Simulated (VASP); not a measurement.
Write the native input for VASP 6.6.1 that does the following.

```
Task                   : electric field gradients
Functional             : PBEsol
Potentials or basis    : VASP PAW PBE potentials, release 64 (Ba_sv, Ti_sv, O)
Cutoff                 : 520 eV
k mesh                 : 7 × 7 × 7
Occupations            : fermi-dirac, width 0.08 eV
Spin                   : no spin polarisation
Dipole correction      : no
Further INCAR settings : ALGO = Normal; EDIFF = 1e-08; NBANDS = 28
```

The structure of BaTiO3 lies in POSCAR:

```
BaTiO3
1.0
    3.9998000000      0.0199990000      0.0199990000
    0.0199990000      3.9998000000      0.0199990000
    0.0200900000      0.0200900000      4.0180000000
Ba Ti O
1 1 3
Direct
    0.0000000000      0.0000000000      0.0000000000
    0.5000000000      0.5000000000      0.4820000000
    0.5000000000      0.5000000000      0.0160000000
    0.5000000000      0.0000000000      0.5150000000
    0.0000000000      0.5000000000      0.5150000000
```

This cell differs from its parent crystal: equal xy, yz and zx shear strains of +1 %.

One way to write it, as run:

INCAR

```
SYSTEM = BaTiO3
PREC = Accurate
ENCUT = 520
EDIFF = 1E-8
ISMEAR = -1
SIGMA = 0.08
LREAL = .FALSE.
LASPH = .TRUE.
NELM = 100
ALGO = Normal
ISIF = 2
LWAVE = .FALSE.
LCHARG = .FALSE.
GGA = PS
LEFG = .TRUE.
NBANDS = 28
```

KPOINTS

```
regular mesh
0
G
  7 7 7
  0 0 0
```

Potentials or basis: VASP PAW PBE potentials, release 64 (Ba_sv, Ti_sv, O).

The run is started by

```sh
$ cat potpaw_PBE.64/Ba_sv/POTCAR potpaw_PBE.64/Ti_sv/POTCAR potpaw_PBE.64/O/POTCAR > POTCAR
$ mpirun -np 1 vasp_std > vasp.out
```

It gave:

| Quantity | Value |
| --- | --- |
| Pressure | -1.8 GPa |
| Largest force | 0.363 eV/Å |
| Band gap on the k mesh | 1.82 eV (least direct gap 2.02 eV) |
| Largest electric field gradient by atom | Ba +13.7; Ti -4.2; O +14.3, +25.5 (each value once) V/Å² |

Caveat: the cell differs from its parent crystal (equal xy, yz and zx shear strains of +1 %); without QUAD_EFG the Cq values of the log hold for a quadrupole moment of 1 mb, not for the nuclei; the PAW data sets were made with another functional, which shifts forces and pressure a little; spin-orbit coupling is left out, which moves the levels of the heavy elements.

Run time: 83 s on 1 thread of Intel(R) Xeon(R) 6975P-C (Granite Rapids), on a shared host, peak memory 0.3 GiB.
